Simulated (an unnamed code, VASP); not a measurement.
**MgGeSb2: VASP beside the unnamed code**

```
Mg Ge Sb
1.0
     2.28161    1.31729    7.51934
    -2.28161    1.31729    7.51934
     0.00000   -2.63458    7.51934
Mg Ge Sb
1 1 2
Direct
  0.00520 0.00520 0.00520
  0.49390 0.49390 0.49390
  0.37621 0.37621 0.37621
  0.87469 0.87469 0.87469
```

Alike in both runs: task single point; functional PBE; k mesh 6 × 6 × 6; occupations fermi-dirac, width 0.02 eV; no spin polarisation.

|  | VASP | unnamed code |
| --- | --- | --- |
| version | VASP 6.6.1 | unnamed code |
| potentials or method | VASP PAW PBE potentials, release 64 (Mg, Ge_d, Sb) | plane waves, PAW |
| plane-wave cutoff (eV) | 600 | 420 |
| valence electrons in the cell | 26 | 54 |

|  | VASP | unnamed code | unnamed code less VASP |
| --- | --- | --- | --- |
| pressure (GPa) | -1.0 | -1.0 | -0.03 |
| traceless stress, the component that is largest in VASP (GPa) | -0.05 | -0.05 | -0.004 |
| rms of the force components (eV/Å) | 0.018 | 0.025 | +0.0068 |

Atom by atom the forces differ by 0.007 eV/Å (rms over components). With one functional, cell and mesh, what is left measures potentials, basis and numerics. VASP's potentials hold 26 valence electrons a cell and the unnamed code's 54, so a difference there can come from the potentials and not from the codes.

Neither program's run includes spin-orbit coupling.

Run times:

|  | VASP | unnamed code |
| --- | --- | --- |
| wall time | not given | 6.9 s |
| run on | 1 core | 2 threads |
| processor | Intel Xeon 8259CL | Arm Neoverse V1 |
| launch command | `mpirun -np 1 vasp_std > vasp.out` | `dft run input.yaml --threads 2 --pin off --max-ram 2764MiB --backend cpu --events-out ev --progress --plain --runs-dir out` |

Each run was timed once on a shared host, so it is rough. A time includes anything else that the run computed. The unnamed code was a development build. These times show the scale of the cost.
